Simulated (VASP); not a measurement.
# In16AgO24 (a cell with a defect) in VASP: a series of runs, part 2 of 2

VASP 6.6.1. The steps go on from the part before.

**3. Single point, PBE**

Input file INCAR:

```
SYSTEM = In16AgO24
  PREC = Accurate
  ENCUT = 520
  EDIFF = 1E-6
  ISMEAR = -1
  SIGMA = 0.01
  LREAL = Auto
  LASPH = .True.
  NELM = 120
  ALGO = Normal
  ISIF = 2
  LWAVE = .False.
  LCHARG = .False.
  GGA = PE
  NELECT = 362.0
  NBANDS = 208
  GGA_COMPAT = .False.
```

Input file KPOINTS:

```
Automatic mesh
0
Gamma
  1 1 1
  0 0 0
```

Input file POSCAR:

```
In16AgO24
1.0
   -5.1442825100      5.1442825100      5.1442825100
    5.1442825100     -5.1442825100      5.1442825100
    5.1442825100      5.1442825100     -5.1442825100
In O Ag
16 24 1
Direct
    0.2823955522      0.5294399160      0.7495700309
    0.7178588059      0.4663743671      0.2518337586
    0.0058882847      0.5080891251      0.0014040831
    0.0092791366      0.0003152043      0.4949216912
    0.7537789755      0.2945540019      0.5380031121
    0.2264100966      0.7049464124      0.4501673451
    0.8419719352      0.0829965110      0.7479301521
    0.2179663535      0.9652575438      0.2510149856
    0.5307088976      0.7433982276      0.2735337722
    0.7550387236      0.7727998010      0.0421201595
    0.4985193747      0.0058879931      0.0324657520
    0.4886490964      0.4791478686      0.4851634791
    0.2628792251      0.2174462615      0.9656746087
    0.4709913375      0.2485608046      0.7195099594
    0.9744203376      0.2550720139      0.2270277726
    0.0351449400      0.7495404835      0.7824036670
    0.4944927684      0.7282723087      0.4904930853
    0.7714542295      0.5515773083      0.5408779542
    0.5140509867      0.2286960325      0.9634300780
    0.7768578013      0.7277394841      0.2687038469
    0.2256091103      0.4536261365      0.4673559423
    0.2681578038      0.0086264702      0.0463014035
    0.4603944273      0.4574151974      0.2222634542
    0.9563871134      0.7284427892      0.9894402164
    0.7412940469      0.2413260737      0.2855398196
    0.9568848504      0.5000591424      0.2254886853
    0.2412391811      0.9625345207      0.5092618834
    0.0600500652      0.2816557017      0.0175291695
    0.0382720038      0.4924411704      0.7638195399
    0.7380719260      1.0035580258      1.0173054240
    0.2697392683      0.7375368660      0.2211352113
    1.0070977809      0.9586380589      0.7243757497
    0.7367005977      0.2725869929      0.7742760030
    0.2714138458      0.7740716013      0.7304916658
    0.2318692641      0.2710117489      0.7355319216
    0.4853298774      0.7541040937      0.0327790124
    0.0199710066      0.0464883100      0.2766758041
    0.7683878155      0.0380230867      0.4800787078
    0.5461222230      0.5370595403      0.7706616019
    0.4656689238      0.2232503751      0.4570780270
    0.5845798698      0.8616837220      0.7521794327
```

Potentials or basis: VASP PAW PBE potentials, release 64 (In_d, O, Ag).

Run with:

```bash
cat potpaw_PBE.64/In_d/POTCAR potpaw_PBE.64/O/POTCAR potpaw_PBE.64/Ag/POTCAR > POTCAR
mpirun -np 1 vasp_gam > vasp.out
```

Run time: 9.7 min. Hardware: 1 thread of Intel Xeon 8259CL, shared host; peak memory 0.7 GiB.

Results (log left out):

```
Free energy   : -227.5554 eV
Largest force : 0.195 eV/Å
```

Forces in eV/Å, atoms in the order of the input:
```
In   0.003  0.014 -0.004
In  -0.010 -0.001 -0.004
In  -0.001  0.006 -0.011
In   0.017  0.004 -0.005
In   0.001  0.004  0.000
In   0.011  0.030  0.026
In   0.039 -0.018 -0.063
In   0.007 -0.003 -0.005
In   0.009  0.009 -0.002
In   0.030  0.004 -0.001
In  -0.046 -0.031  0.030
In  -0.021 -0.033 -0.018
In   0.005 -0.023 -0.010
In  -0.002 -0.005  0.002
In  -0.002 -0.020 -0.008
In   0.005 -0.005 -0.010
O    0.028  0.028  0.029
O    0.007 -0.013  0.005
O   -0.011  0.001  0.015
O    0.021  0.024 -0.018
O    0.006  0.014  0.007
O    0.003 -0.011 -0.007
O    0.005 -0.025  0.000
O    0.001 -0.008  0.002
O   -0.017  0.005  0.008
O    0.011 -0.001  0.000
O    0.011  0.009  0.001
O    0.038  0.018  0.006
O   -0.001  0.010  0.001
O   -0.040 -0.062  0.053
O    0.000  0.012  0.018
O    0.006  0.000 -0.020
O    0.025 -0.015 -0.011
O   -0.001  0.003  0.012
O    0.013 -0.015 -0.012
O   -0.008 -0.012  0.027
O    0.011 -0.014  0.000
O    0.000 -0.025 -0.003
O    0.002  0.008 -0.002
O   -0.017 -0.001 -0.011
Ag  -0.136  0.138 -0.017
```

Levels at points of the mesh, in eV from the Fermi level:
```csv
k point,band 179,band 180,band 181,band 182,band 183,band 184
"(0.00, 0.00, 0.00)",-0.37,-0.36,-0.24,0.70,3.44,4.53
```

Caveat: the k points lie up to 0.86 Å⁻¹ apart, too coarse for converged energies, forces and pressures; the cell carries a net charge on a neutralising background, which shifts energy and pressure; the cell is charged against a uniform background, so pressure and absolute levels hang on convention; spin-orbit coupling is left out, which moves the levels of the heavy elements.

**4. Single point, PBE**

Input file INCAR:

```
PREC     = Accurate       # precision mode
ENCUT    = 520            # plane-wave cutoff, eV
EDIFF    = 1E-6           # SCF threshold, eV
ISMEAR   = -1             # smearing method
SIGMA    = 0.01           # smearing width, eV
LREAL    = Auto         
LASPH    = T              # aspherical terms in the spheres
NELM     = 120            # most SCF steps
ALGO     = Normal         # electronic algorithm
ISIF     = 2              # what is computed and relaxed
LWAVE    = F              # write WAVECAR
LCHARG   = F              # write CHGCAR
GGA      = PE             # functional
NBANDS   = 208            # bands
NELECT   = 362.0        
GGA_COMPAT= F
```

Input file KPOINTS:

```
regular mesh
0
Gamma
  1 1 1
```

Input file POSCAR:

```
In16AgO24
1.0
   -5.1442825100      5.1442825100      5.1442825100
    5.1442825100     -5.1442825100      5.1442825100
    5.1442825100      5.1442825100     -5.1442825100
In O Ag
16 24 1
Direct
    0.2829062162      0.5320871268      0.7487160731
    0.7155332144      0.4665492215      0.2509807728
    0.0031225929      0.5026160587     -0.0026436145
    0.0068031839      0.0011928777      0.4963512395
    0.7539418748      0.2920972939      0.5396202473
    0.2164992879      0.6957309388      0.4400269611
    0.8263220365      0.0603415538      0.7463293457
    0.2171562308      0.9659090437      0.2531964365
    0.5340025542      0.7455318584      0.2799380666
    0.7537232826      0.7776307954      0.0378299597
    0.5031156425      0.0086486308      0.0449364901
    0.4970152776      0.4917852966      0.4942060424
    0.2598704479      0.2174709491      0.9652424785
    0.4697792151      0.2519953944      0.7186855490
    0.9724764319      0.2500901724      0.2206694515
    0.0318959932      0.7491228354      0.7841424907
    0.5503899707      0.7578961677      0.5267067846
    0.7729079793      0.5476081445      0.5390508773
    0.5110351142      0.2265059311      0.9630792031
    0.7756582171      0.7278841107      0.2659081218
    0.2283525443      0.4591357484      0.4616313345
    0.2682409058      0.0084164312      0.0483835208
    0.4582996745      0.4583991053      0.2231328660
    0.9574256450      0.7277317085      0.9922778327
    0.7435272057      0.2388833618      0.2845665060
    0.9499700863      0.4945970590      0.2193033718
    0.2389527592      0.9603992375      0.5088032189
    0.0559674745      0.2786610178      0.0111583102
    0.0383986493      0.4919892123      0.7652206099
    0.7520414154      0.9983996777      0.9911902175
    0.2712535708      0.7338535535      0.2268079169
    1.0074042376      0.9589992366      0.7261308050
    0.7328879183      0.2680232855      0.7729180877
    0.2518953805      0.7616547094      0.7221436600
    0.2325561432      0.2730264128      0.7353644542
    0.4890016237      0.7611243147      0.0369532582
    0.0199673132      0.0483010020      0.2799297078
    0.7711466064      0.0414660353      0.4850256562
    0.5439732352      0.5380693993      0.7717015915
    0.4652037471      0.2264900883      0.4576127955
    0.5256491055      0.9158190653      0.7454531303
```

Run with:

```bash
cat potpaw_PBE.64/In_d/POTCAR potpaw_PBE.64/O/POTCAR potpaw_PBE.64/Ag/POTCAR > POTCAR
mpirun -np 1 vasp_gam > vasp.out
```

Run time: 20 min. Hardware: 1 thread of Intel Xeon 8259CL, shared host; peak memory 0.71 GiB.

The run converged. Its results:

```yaml
Free_energy: -227.7517 eV
Largest_force: 0.956 eV/Å
```

Forces in eV/Å, atoms in the order of the input:
```
In  -0.021 -0.002  0.023
In  -0.010 -0.001 -0.009
In  -0.056  0.015 -0.038
In   0.029  0.004 -0.031
In  -0.025  0.044 -0.022
In  -0.054 -0.035 -0.049
In  -0.068  0.037 -0.261
In   0.004  0.021 -0.011
In   0.017  0.039  0.000
In   0.004 -0.049  0.046
In   0.032  0.095 -0.025
In   0.065  0.041  0.065
In   0.001 -0.019 -0.028
In   0.010 -0.014  0.016
In  -0.066 -0.004  0.004
In   0.026  0.004 -0.035
O    0.089  0.400  0.311
O   -0.053  0.028  0.004
O   -0.026  0.019 -0.021
O   -0.029 -0.004  0.011
O   -0.038 -0.024  0.084
O    0.005  0.014 -0.024
O    0.023 -0.008 -0.022
O   -0.009  0.036 -0.014
O   -0.047  0.051  0.019
O   -0.050 -0.048 -0.049
O   -0.013  0.031 -0.020
O   -0.021 -0.010  0.005
O   -0.016  0.032 -0.005
O   -0.302 -0.069  0.215
O   -0.017  0.084 -0.030
O   -0.026  0.038 -0.005
O   -0.023  0.008 -0.061
O   -0.022 -0.076 -0.108
O   -0.001 -0.005  0.010
O    0.018  0.018  0.034
O    0.018  0.014  0.000
O    0.003  0.009  0.019
O    0.007  0.002 -0.010
O    0.000 -0.009  0.019
Ag   0.643 -0.707 -0.009
```

Levels at points of the mesh, in eV from the Fermi level:
```csv
k point,band 178,band 179,band 180,band 181,band 182,band 183,band 184,band 185
"(0.00, 0.00, 0.00)",-0.55,-0.50,-0.38,-0.24,0.23,3.63,4.11,4.40
```

Caveat: the k points lie up to 0.86 Å⁻¹ apart, too coarse for converged energies, forces and pressures; the cell carries a net charge on a neutralising background, which shifts energy and pressure; the cell is charged against a uniform background, so pressure and absolute levels hang on convention; spin-orbit coupling is left out, which moves the levels of the heavy elements.
